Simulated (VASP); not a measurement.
# HfN (Fm-3m) in VASP: further runs, part 2 of 2

VASP 6.6.1. Earlier steps stand in the parts before.

## (4) Relaxation of cell and atoms, LDA

This run uses another cell than the first one, of 11.48 Å³/atom.

INCAR

```
SYSTEM = HfN
  ALGO = Normal
  EDIFF = 1E-7
  EDIFFG = -0.005
  ENCUT = 600
  GGA = CA
  GGA_COMPAT = .FALSE.
  IBRION = 2
  ISIF = 3
  ISMEAR = 1
  LASPH = .TRUE.
  LCHARG = .FALSE.
  LREAL = .FALSE.
  LWAVE = .FALSE.
  NELM = 120
  NELMIN = 4
  NSW = 60
  PREC = Accurate
  SIGMA = 0.05
```

KPOINTS

```
k-points
0
G
  13 13 13
  0 0 0
```

POSCAR

```
HfN
1.0
    3.1904660000      0.0000000000      0.0000000000
    1.5952330000      2.7630246059      0.0000000000
    1.5952330000      0.9210082020      2.6050045806
Hf N
1 1
Direct
    0.0000000000      0.0000000000      0.0000000000
    0.5000000000      0.5000000000      0.5000000000
```

Potentials or basis: VASP PAW LDA potentials, release 64 (Hf_pv, N).

The run is started by

```console
$ cat potpaw_LDA.64/Hf_pv/POTCAR potpaw_LDA.64/N/POTCAR > POTCAR
$ mpirun -np 1 vasp_std > vasp.out
```

OUTCAR:

```text
SYSTEM = HfN
   EDIFF = 1E-7
   EDIFFG = -0.005
   ENCUT = 600
   GGA = CA
   IBRION = 2
   ISIF = 3
   ISMEAR = 1
   LASPH = .TRUE.
   LREAL = .FALSE.
   NELM = 120
   NELMIN = 4
   NSW = 60
   PREC = Accurate

 ion  position               nearest neighbor table
   1  0.000  0.000  0.000-   2 2.26   2 2.26   2 2.26   2 2.26   2 2.26   2 2.26
   2  0.500  0.500  0.500-   1 2.26   1 2.26   1 2.26   1 2.26   1 2.26   1 2.26

  LATTYP: Found a face centered cubic cell.
 ALAT       =     4.5120002875

  Lattice vectors:

 A1 = (   3.1904660000,   0.0000000000,   0.0000000000)
 A2 = (   1.5952330000,   2.7630246059,   0.0000000000)
 A3 = (   1.5952330000,   0.9210082020,   2.6050045806)

Analysis of symmetry for initial positions (statically):
=====================================================================
 Subroutine PRICEL returns:
 Original cell was already a primitive cell.

 Routine SETGRP: Setting up the symmetry group for a
 face centered cubic supercell.

 Subroutine GETGRP returns: Found 48 space group operations
 (whereof 48 operations were pure point group operations)
 out of a pool of 48 trial point group operations.

The static configuration has the point symmetry O_h .

Analysis of symmetry for dynamics (positions and initial velocities):
=====================================================================
 Subroutine PRICEL returns:
 Original cell was already a primitive cell.

 Routine SETGRP: Setting up the symmetry group for a
 face centered cubic supercell.

 Subroutine GETGRP returns: Found 48 space group operations
 (whereof 48 operations were pure point group operations)
 out of a pool of 48 trial point group operations.

The dynamic configuration has the point symmetry O_h .

 Subroutine INISYM returns: Found 48 space group operations
 (whereof 48 operations are pure point group operations),
 and found     1 'primitive' translations

[... 135 lines left out ...]

 number of electron      15.0000002 magnetization

 Free energy of the ion-electron system (eV)
  ---------------------------------------------------
  ext. energy  EPLUGINS =         0.00000000
  ---------------------------------------------------
  free energy    TOTEN  =       -23.84675693 eV

  energy without entropy =      -23.84652882  energy(sigma->0) =      -23.84668089

------------------------ aborting loop because EDIFF is reached ----------------------------------------

  FORCE on cell =-STRESS in cart. coord.  units (eV):
  Direction    XX          YY          ZZ          XY          YZ          ZX
  --------------------------------------------------------------------------------------
  -------------------------------------------------------------------------------------
  Total       -1.3809488     -1.3809488     -1.3809488      0.0000000     -0.0000000     -0.0000000
  in kB      -96.3475775    -96.3475775    -96.3475775      0.0000000     -0.0000000     -0.0000000
  external PRESSURE =     -96.3475775 kB  Pullay stress =       0.0000000 kB
[... 95 lines left out ...]
--------------------------------------- Ionic step        4  -------------------------------------------

 number of electron      15.0000001 magnetization

 Free energy of the ion-electron system (eV)
  ---------------------------------------------------
  ext. energy  EPLUGINS =         0.00000000
  ---------------------------------------------------
  free energy    TOTEN  =       -23.87027212 eV

  energy without entropy =      -23.87003148  energy(sigma->0) =      -23.87019191

 E-fermi :   8.6516     XC(G=0): -13.1741

 val. band max:        8.6043795161   @ k =   0.1538   0.0000   0.0000
 cond. band min:       8.6630687429   @ k =  -0.3846   0.3077   0.0000
 fundamental gap:      0.0586892269
 Fermi energy:         8.6515823358

 k-point     1 :       0.0000    0.0000    0.0000
  band No.  band energies     occupation
      1     -22.2498      2.00000
      2     -22.2498      2.00000
      3     -22.2498      2.00000
      4      -8.9129      2.00000
      5       5.5493      2.00000
      6       5.5493      2.00000
      7       5.5493      2.00000
      8       8.1255      2.00000
      9       8.1255      2.00000
     10       8.1255      2.00000
     11      10.5396      0.00000
[... 309 lines left out ...]
 k-point    24 :       0.4615    0.1538    0.0000
  band No.  band energies     occupation
      1     -23.2201      2.00000
      2     -22.4696      2.00000
      3     -22.4128      2.00000
      4      -6.4880      2.00000
      5       0.4714      2.00000
      6       2.5358      2.00000
      7       2.8672      2.00000
      8       9.1138     -0.00000
      9      12.4966      0.00000
     10      12.7445      0.00000
     11      14.7031      0.00000

 [... further k-points ...]

------------------------ aborting loop because EDIFF is reached ----------------------------------------

  FORCE on cell =-STRESS in cart. coord.  units (eV):
  Direction    XX          YY          ZZ          XY          YZ          ZX
  --------------------------------------------------------------------------------------
  -------------------------------------------------------------------------------------
  Total       -0.0022397     -0.0022397     -0.0022397      0.0000000     -0.0000000      0.0000000
  in kB       -0.1615981     -0.1615981     -0.1615981      0.0000000     -0.0000000      0.0000000
  external PRESSURE =      -0.1615981 kB  Pullay stress =       0.0000000 kB
[... 17 lines left out ...]
  FREE ENERGIE OF THE ION-ELECTRON SYSTEM (eV)
  ---------------------------------------------------
  free  energy   TOTEN  =       -23.8702721235 eV

  energy  without entropy=      -23.8700314830  energy(sigma->0) =      -23.87019191

 reached required accuracy - stopping structural energy minimisation
```

Run time: 43 s. Hardware: 1 thread of Intel Xeon 8481C, shared host; peak memory 0.18 GiB.

Results:

| Quantity | Value |
| --- | --- |
| Free energy | -23.8703 eV |
| Relaxed volume | 11.10 Å³/atom |
| Relaxed cell | a = 3.155 Å, b = 3.155 Å, c = 3.155 Å, α = 60.00°, β = 60.00°, γ = 60.00° |
| Space group after relaxing (to 0.1 Å) | Fm-3m (No. 225) |
| Energy gained by relaxing | 11.8 meV/atom |
| Ionic steps | 4 |
| Pressure after relaxing | 0.0 GPa |
| Band gap on the k mesh | zero (an odd number of electrons rules out a gap without spin polarisation) |

The path:
```tsv
step	energy change (eV)	largest force (eV/Å)	pressure (GPa)	volume (Å³)
1	0.0000	0.0000	-9.63	22.96
2	0.0807	0.0000	24.30	20.74
3	-0.0235	0.0000	-0.24	22.22
4	-0.0235	0.0000	-0.02	22.21
```

Final structure:
```yaml
crystal:
  lattice:
    - [3.15496, 0.00000, 0.00000]
    - [1.57748, 2.73228, 0.00000]
    - [1.57748, 0.91076, 2.57601]
  atoms:
    - { symbol: Hf, position: [0.00000, 0.00000, 0.00000] }
    - { symbol: N, position: [0.50000, 0.50000, 0.50000] }
```

Caveat: spin-orbit coupling is left out, which moves the levels of the heavy elements; an odd number of electrons without spin polarisation forces a metal; a magnetic or distorted state may lie lower. LDA usually gives volumes a few per cent too small.

## (5) Relaxation of cell and atoms, PBE+D4

This run uses another cell than the first one, of 11.48 Å³/atom.

INCAR

```
PREC = Accurate
ENCUT = 600
EDIFF = 1E-7
ISMEAR = 1
SIGMA = 0.05
LREAL = False
LASPH = True
NELM = 120
ALGO = Normal
ISIF = 3
LWAVE = False
LCHARG = False
GGA = PE
IVDW = 13
IBRION = 2
NSW = 60
EDIFFG = -0.005
GGA_COMPAT = False
NELMIN = 4
```

KPOINTS

```
regular mesh
0
Gamma
  13 13 13
```

POSCAR is that of step 4.

Potentials or basis: VASP PAW PBE potentials, release 64 (Hf_pv, N).

The run is started by

```console
$ cat potpaw_PBE.64/Hf_pv/POTCAR potpaw_PBE.64/N/POTCAR > POTCAR
$ mpirun -np 1 vasp_std > vasp.out
```

Wall time 99 s (1 thread of Intel Xeon 8481C, shared host); peak memory 0.19 GiB.

It converged, with:

```
Free energy                           : -22.3207 eV
Relaxed volume                        : 11.45 Å³/atom
Relaxed cell                          : a = 3.187 Å, b = 3.187 Å, c = 3.187 Å, α = 60.00°, β = 60.00°, γ = 60.00°
Space group after relaxing (to 0.1 Å) : Fm-3m (No. 225)
Energy gained by relaxing             : 0.1 meV/atom
Ionic steps                           : 3
Pressure after relaxing               : 0.0 GPa
Band gap on the k mesh                : zero (an odd number of electrons rules out a gap without spin polarisation)
Dispersion energy per atom            : -0.284 eV
```

The path:
```csv
step,energy change (eV),largest force (eV/Å),pressure (GPa),volume (Å³)
1,0.0000,0.0000,-0.78,22.96
2,0.0004,0.0000,1.50,22.78
3,-0.0002,0.0000,0.01,22.90
```

Final structure:
```
Hf N
1.0
     3.18742    0.00000    0.00000
     1.59371    2.76038    0.00000
     1.59371    0.92013    2.60251
Hf N
1 1
Direct
  0.00000 0.00000 0.00000
  0.50000 0.50000 0.50000
```

Levels at points of the mesh, in eV from the Fermi level:
| k point | band 5 | band 6 | band 7 | band 8 | band 9 | band 10 | band 11 |
| --- | --- | --- | --- | --- | --- | --- | --- |
| (0.00, 0.00, 0.00) | -3.14 | -3.14 | -3.14 | -0.46 | -0.46 | -0.46 | 1.75 |

Caveat: spin-orbit coupling is left out, which moves the levels of the heavy elements; an odd number of electrons without spin polarisation forces a metal; a magnetic or distorted state may lie lower.

## (6) Summary

| task | level | potentials or basis | cell | cutoff (eV) | gap on the mesh (eV) | pressure (GPa) | relaxed volume (Å³/atom) |
| --- | --- | --- | --- | --- | --- | --- | --- |
| single point | r2SCAN | VASP PAW PBE potentials, release 64 (Hf_pv, N) | a = 3.200 Å, angles 60.0°, 2 atoms | 660 | none | -2.7 | - |
| relaxation of cell and atoms | r2SCAN | VASP PAW PBE potentials, release 64 (Hf_pv, N) | relaxed from a = 3.190 Å, angles 60.0°, 2 atoms | 660 | none | -0.1 | 11.48 |
| relaxation of cell and atoms | LDA | VASP PAW LDA potentials, release 64 (Hf_pv, N) | relaxed from a = 3.190 Å, angles 60.0°, 2 atoms | 600 | none | 0.0 | 11.10 |
| relaxation of cell and atoms | PBE+D4 | VASP PAW PBE potentials, release 64 (Hf_pv, N) | relaxed from a = 3.190 Å, angles 60.0°, 2 atoms | 600 | none | 0.0 | 11.45 |

Alike in all rows: no spin polarisation; k mesh 13 × 13 × 13; smearing methfessel-paxton 0.05 eV.

Caveats: spin-orbit coupling is left out, which moves the levels of the heavy elements; an odd number of electrons without spin polarisation forces a metal; a magnetic or distorted state may lie lower; the PAW data sets were made with another functional, which shifts forces and pressure a little (at least some runs).

Absolute energies hang on the potentials; compare differences alone.

The gap in the log of VASP goes by the Fermi energy; the results here count the filled bands.